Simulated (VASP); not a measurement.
Crystal: SiGe.

```
CELL_PARAMETERS angstrom
3.23869 0.00000 0.00000
0.00000 3.23869 0.00000
0.00000 0.00000 3.23869
ATOMIC_POSITIONS crystal
Ge 0.00000 0.00000 0.00000
Si 0.50000 0.50000 0.50000
```

```yaml
Program: VASP 6.6.1
Task: relaxation of cell and atoms
Functional: r2SCAN
Potentials_or_basis: VASP PAW PBE potentials, release 64 (Ge_d, Si)
Cutoff: 550 eV
k_mesh: 8 × 8 × 8
Occupations: fermi-dirac, width 0.02 eV
Spin: no spin polarisation
```

At the start: pressure -2.0 GPa; volume 16.99 Å³/atom.

How do energy, volume and symmetry change on relaxing?

Over 3 steps the energy falls by 3.1 meV/atom and the volume is 16.52 Å³/atom (-2.7 %); space group Pm-3m (No. 221, to 0.1 Å) before and after.

The path:
```
step  energy change (eV)  largest force (eV/Å)  pressure (GPa)  volume (Å³)
   1              0.0000                0.0000           -2.01        33.97
   2             -0.0060                0.0000            0.28        32.93
   3             -0.0061                0.0000            0.01        33.04
```

Final structure:
```
Ge Si
1.0
     3.20886    0.00000    0.00000
     0.00000    3.20886    0.00000
     0.00000    0.00000    3.20886
Ge Si
1 1
Direct
  0.00000 0.00000 0.00000
  0.50000 0.50000 0.50000
```

Caveat: the highest band is partly filled, so the run has too few bands; the structure was generated, so it needn't be the stable form of SiGe; the PAW data sets were made with another functional, which shifts forces and pressure a little.

The r2SCAN cell relaxation behind this (2 atoms in its input) took 3.5 min of wall time on one MPI rank of Intel Xeon 8481C. The command was `mpirun -np 1 vasp_std > vasp.out`. The host was shared with other jobs.
